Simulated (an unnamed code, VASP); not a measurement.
# MgO: VASP beside the unnamed code

```
Mg O
1.0
     4.16071    0.00000    0.00000
     0.00000   -4.16071    0.00000
     0.00000    0.00000   -4.16071
Mg O
4 4
Direct
  0.91163 0.08837 0.02500
  0.50000 0.50000 0.00000
  0.50000 0.00000 0.50000
  0.00000 0.50000 0.50000
  0.50000 0.00000 0.00000
  0.00000 0.50000 0.00000
  0.00000 0.00000 0.50000
  0.50000 0.50000 0.50000
```

Alike in both runs: task single point; functional LDA; k mesh 6 × 6 × 6; occupations gaussian, width 0.05 eV; no spin polarisation.

|  | VASP | unnamed code |
| --- | --- | --- |
| version | VASP 6.6.1 | unnamed code |
| potentials or method | VASP PAW LDA potentials, release 64 (Mg, O), cutoff 520 eV | scalar-relativistic, plane waves, PAW |
| valence electrons in the cell | 32 | 64 |

|  | VASP | unnamed code | unnamed code less VASP |
| --- | --- | --- | --- |
| gap on the k mesh at the Fermi level (eV) | 4.93 | 4.94 | +0.002 |
| least direct gap on the mesh (eV) | 4.93 | 4.94 | +0.002 |
| pressure (GPa) | 7.7 | 9.0 | +1.34 |
| traceless stress, the component that is largest in VASP (GPa) | -8.03 | -7.65 | +0.384 |
| rms of the force components (eV/Å) | 1.713 | 1.649 | -0.0642 |

LDA's correlation is that of Perdew and Zunger in VASP and of Perdew and Wang (1992) in the unnamed code. Atom by atom the forces differ by 0.068 eV/Å (rms over components). VASP's potentials hold 32 valence electrons a cell and the unnamed code's 64, so a difference there can come from the potentials and not from the codes.

Cost of the runs:

|  | VASP | unnamed code |
| --- | --- | --- |
| wall time | not given | 23 s |
| run on | 1 core | 2 threads |
| processor | Intel Xeon 6975P-C | Arm Neoverse N1 |
| launch command | `mpirun -np 1 vasp_std > vasp.out` | `dft run input.yaml --threads 2 --pin off --max-ram 4096MiB --backend cpu --events-out ev --progress --plain --runs-dir out` |

Each run was timed once on a shared host, so it is rough. A time includes anything else that the run computed. The unnamed code was a development build.
